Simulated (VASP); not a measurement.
Ca, 1 atom in the cell. Symmetry: Pm-3m, No. 221, cubic system. The conventional cell has a = 3.386 Å, b = 3.386 Å, c = 3.386 Å, α = 90.00°, β = 90.00°, γ = 90.00°. Ca (site symmetry m-3m) has 6 Ca at 3.39 Å within 4.5 Å. This isn't the form of Ca at room conditions, which is fcc.

| Item | Value |
| --- | --- |
| Program | VASP 6.6.1 |
| Task | single point |
| Functional | LDA |
| Potentials or basis | VASP PAW LDA potentials, release 64 (Ca_sv) |
| Cutoff | 500 eV |
| k mesh | 14 × 14 × 14 |
| Occupations | gaussian, width 0.1 eV |
| Spin | no spin polarisation |
| Dipole correction | no |
| Further INCAR settings | ALGO = Normal; EDIFF = 1e-06; NBANDS = 11 |

Potentials or basis: VASP PAW LDA potentials, release 64 (Ca_sv).

The run is started by

```bash
$ cat potpaw_LDA.64/Ca_sv/POTCAR > POTCAR
$ mpirun -np 1 vasp_std > vasp.out
```

Hardware: 1 thread of Intel Xeon 8481C (shared host).

**Question.** Estimate the wall time of this run.

**Answer.** It took 28 s on 1 thread of Intel Xeon 8481C, on a shared host, peak memory 0.17 GiB. Counts: scf iterations 10, k points 120.
